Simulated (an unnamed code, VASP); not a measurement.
**One calculation of KRb2, two programs**

```
K Rb
1.0
     0.00000    5.31200    5.31200
     5.31200    0.00000    5.31200
     5.31200    5.31200    0.00000
K Rb
1 2
Direct
  0.00000 0.00000 0.00000
  0.75000 0.75000 0.75000
  0.25000 0.25000 0.25000
```

Change from the starting cell: species swapped into the SrCl2 type (Fm-3m, No. 225).

Alike in both runs: functional PBE; k mesh 8 × 8 × 8; occupations gaussian, width 0.1 eV; no spin polarisation.

The unnamed code relaxed the structure, and its values are those at the end. VASP's run is a single point on that final structure, the one shown.

|  | VASP | unnamed code |
| --- | --- | --- |
| version | VASP 6.6.1 | unnamed code |
| potentials or method | VASP PAW PBE potentials, release 64 (K_sv, Rb_sv) | scalar-relativistic, plane waves, PAW |
| plane-wave cutoff (eV) | 520 | 420 |
| valence electrons in the cell | 27 | 27 |

|  | VASP | unnamed code | unnamed code less VASP |
| --- | --- | --- | --- |
| gap on the k mesh at the Fermi level (eV) | none | none | - |
| pressure (GPa) | 0.0 | 0.0 | 0.00 |

A gap of «none» marks a metal or a gap that the smearing closes. The functional is the same, so the differences come from potentials, cutoffs and numerics.

Cost of the runs:

|  | unnamed code | VASP |
| --- | --- | --- |
| wall time | 25 s | not given |
| run on | 1 thread | 1 core |
| processor | Intel Xeon Platinum 8175M (Skylake/Cascade Lake) | virtual AMD Turin |
| launch command | `dft run input.yaml --threads 1 --pin off --max-ram 2560MiB --backend cpu --events-out ev --progress --plain --runs-dir out` | `mpirun -np 1 vasp_std > vasp.out` |

Each run was timed once on a host shared with other jobs, which can slow it. The unnamed code's time covers its whole relaxation, of 2 steps. The unnamed code was a development build.
